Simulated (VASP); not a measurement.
Input of a VASP 6.6.1 run:

The input INCAR:

```
SYSTEM = Sb
ALGO = Normal ; EDIFF = 1E-8
ENCUT = 520 ; IBRION = 8
ISIF = 2 ; ISMEAR = 0
LASPH = .True. ; LCHARG = .False.
LREAL = .False. ; LWAVE = .False.
NBANDS = 12 ; NELM = 100
NSW = 1 ; PREC = Accurate
SIGMA = 0.01
```

File KPOINTS:

```
k-points
0
Gamma
  10 10 10
  0 0 0
```

The input POSCAR:

```
Sb
1.0
    2.1478327074      1.2400517918      3.6600385741
   -2.1478327074      1.2400517918      3.6600385741
    0.0000000000     -2.4801035836      3.6600385741
Sb
2
Direct
    0.2356015177      0.2356015177      0.2356015177
    0.7643984823      0.7643984823      0.7643984823
```

Potentials or basis: VASP PAW LDA potentials, release 64 (Sb).

Run with:

```sh
$ cat potpaw_LDA.64/Sb/POTCAR > POTCAR
$ mpirun -np 1 vasp_std > vasp.out
```

(1) Predict the highest phonon frequency at Γ.

## Answers

(1) 148 cm⁻¹.

The LDA phonon run behind this took 4.2 min (wall time) on one MPI rank of AMD EPYC 9R45 (Zen 5). The host was shared, so the time is rough.
